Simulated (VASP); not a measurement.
Input of a VASP 6.6.1 run:

INCAR

```
ALGO     = Normal         # electronic algorithm
EDIFF    = 1E-6           # SCF threshold, eV
ENCUT    = 520            # plane-wave cutoff, eV
GGA      = PE             # functional
GGA_COMPAT= False        
ISIF     = 2              # what is computed and relaxed
ISMEAR   = -1             # smearing method
LASPH    = True           # aspherical terms in the spheres
LCHARG   = False          # write CHGCAR
LREAL    = False          # projectors in reciprocal space
LWAVE    = False          # write WAVECAR
NBANDS   = 112            # bands
NELECT   = 186.0        
NELM     = 120            # most SCF steps
PREC     = Accurate       # precision mode
SIGMA    = 0.01           # smearing width, eV
```

KPOINTS

```
k-points
0
Gamma
  1 1 1
```

Contents of POSCAR:

```
Hf8CuO16
1.0
   -3.6047748000      3.6047748000      5.2647067900
    3.6047748000     -3.6047748000      5.2647067900
    3.6047748000      3.6047748000     -5.2647067900
Hf O Cu
8 16 1
Direct
   -0.1223158097     -0.0119261121      0.4171295250
   -0.0090078736      0.4829410270     -0.0559058502
    0.5355197570     -0.0176969100     -0.0206219540
    0.4472430113      0.4578120488      0.4441739329
   -0.0132572233      0.0035442423     -0.0405091880
   -0.0305050873      0.4713738373      0.4576628476
    0.4589949160     -0.0578214189      0.4515512314
    0.4652519262      0.4921094985     -0.0630895167
    0.1177362487      0.3179033992      0.7021863058
    0.1180025346      0.8205870622      0.3025401198
    0.6830571931      0.3152902524      0.3896301650
    0.6205864634      0.8239803065      0.7033044061
    0.5378379525      0.1987005396      0.8663609166
    0.3725573512      0.5814351707      0.2034344836
    0.8816068091      0.0928758459      0.2035745756
    1.0308611413      0.6989266749      0.8433259132
    0.0805355065      0.3867597677      0.2073501235
    0.2554122684      1.0762879581      0.9547603362
    0.6914816091      0.5392426953      0.8582608267
    0.5438170611      0.8683396915      0.1919495775
    0.3265491334      0.1691343068      0.3868405316
    0.3261420563      0.6262386116      0.7061141517
    0.8248003771      0.1174016791      0.7044340190
    0.8159609300      0.6674086543      0.3521194999
    0.2195327262     -0.0416238099     -0.3605305663
```

Potentials or basis: VASP PAW PBE potentials, release 64 (Hf_pv, O, Cu).

The run is started by

```sh
$ cat potpaw_PBE.64/Hf_pv/POTCAR potpaw_PBE.64/O/POTCAR potpaw_PBE.64/Cu/POTCAR > POTCAR
$ mpirun -np 1 vasp_gam > vasp.out
```

(1) What does it give for the largest force?

## Answers

(1) 0.154 eV/Å.

Caveat: the k points lie up to 1.06 Å⁻¹ apart, too coarse for converged energies, forces and pressures; the cell carries a net charge on a neutralising background, which shifts energy and pressure.

Cost: the PBE single point behind this (25 atoms in its input) took 65 s (wall time) on one MPI rank of Intel Xeon Platinum 8375C (Ice Lake). The host was shared with other jobs, which can slow a run.
